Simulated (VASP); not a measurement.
Set up this calculation in VASP 6.6.1, as the native input.

| Property | Result |
| --- | --- |
| Task | single point |
| Functional | r2SCAN |
| Potentials or basis | VASP PAW PBE potentials, release 64 (Si, O) |
| Cutoff | 660 eV |
| k mesh | 4 × 4 × 4 |
| Occupations | gaussian, width 0.01 eV |
| Spin | no spin polarisation |
| Dipole correction | no |
| Further INCAR settings | ALGO = Normal; EDIFF = 1e-06; NBANDS = 25 |

SiO2:

```
Si O
1.0
     5.02889    0.00000    0.00000
     0.54591    4.99917    0.00000
    -2.78740   -2.49959    3.35741
Si O
2 4
Direct
  0.00000 0.00000 0.00000
  0.75000 0.25000 0.50000
  0.99838 0.62500 0.87338
  0.37500 0.24838 0.37338
  0.75162 0.12500 0.12662
  0.87500 0.00162 0.62662
```

These files were run (other wordings do the same):

POSCAR

```
SiO2
1.0
    5.0288930000      0.0000000000      0.0000000000
    0.5459076097      4.9991749006      0.0000000000
   -2.7874003999     -2.4995875355      3.3574135832
Si O
2 4
Direct
    0.0000000000      0.0000000000      0.0000000000
    0.7500000000      0.2500000000      0.5000000000
    0.9983800000      0.6250000000      0.8733800000
    0.3750000000      0.2483800000      0.3733800000
    0.7516200000      0.1250000000      0.1266200000
    0.8750000000      0.0016200000      0.6266200000
```

INCAR.step1

```
ALGO = Normal
EDIFF = 1E-5
ENCUT = 660
GGA = PE
GGA_COMPAT = F
ISMEAR = 0
LASPH = T
LCHARG = F
LREAL = F
LWAVE = T
NBANDS = 25
NELM = 120
PREC = Accurate
SIGMA = 0.01
```

INCAR.step2

```
ALGO = Normal
EDIFF = 1E-6
ENCUT = 660
GGA_COMPAT = F
ISIF = 2
ISMEAR = 0
ISTART = 1
LASPH = T
LCHARG = F
LMIXTAU = T
LREAL = F
LWAVE = F
METAGGA = R2SCAN
NBANDS = 25
NELM = 120
PREC = Accurate
SIGMA = 0.01
```

KPOINTS

```
k-points
0
Gamma
  4 4 4
```

Potentials or basis: VASP PAW PBE potentials, release 64 (Si, O).

The run is started by

```console
$ cat potpaw_PBE.64/Si/POTCAR potpaw_PBE.64/O/POTCAR > POTCAR
$ cp INCAR.step1 INCAR
$ mpirun -np 1 vasp_std > vasp.out
$ cp INCAR.step2 INCAR
$ mpirun -np 1 vasp_std > vasp.out
```

It gave:

The pressure is -1.4 GPa, the largest force is 0.196 eV/Å and the band gap on the k mesh is 6.70 eV.

Caveat: the PAW data sets were made with another functional, which shifts forces and pressure a little.

Wall time 2.4 min on 1 thread of Intel Xeon 8481C, on a shared host, peak memory 0.28 GiB.
